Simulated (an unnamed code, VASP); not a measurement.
Ni in VASP and in the unnamed code

```
Ni
1.0
     2.26000    0.00000    0.00000
     0.00000    2.26000    0.00000
     0.00000    0.00000    2.26000
Ni
1
Direct
  0.00000 0.00000 0.00000
```

Alike in both runs: functional LDA; k mesh 14 × 14 × 14; occupations fermi-dirac, width 0.05 eV; collinear spin.

The unnamed code relaxed the structure, and its values are those at the end. VASP's run is a single point on that final structure, the one shown.

|  | VASP | unnamed code |
| --- | --- | --- |
| version | VASP 6.6.1 | unnamed code |
| potentials or method | VASP PAW LDA potentials, release 64 (Ni), cutoff 520 eV | plane waves (420 eV) with PAW, scalar-relativistic |
| valence electrons in the cell | 10 | 18 |

|  | VASP | unnamed code | unnamed code less VASP |
| --- | --- | --- | --- |
| pressure (GPa) | -0.1 | 0.0 | +0.13 |
| net moment per atom (μB) | 0.45 | 0.47 | +0.024 |
| size of the moment on the site where the two differ most (μB) | 0.45 | 0.48 | +0.032 |

LDA's correlation is that of Perdew and Zunger in VASP and of Perdew and Wang (1992) in the unnamed code. Site moments also hang on the region over which each program counts them. VASP's potentials hold 10 valence electrons a cell and the unnamed code's 18, so a difference there can come from the potentials and not from the codes.
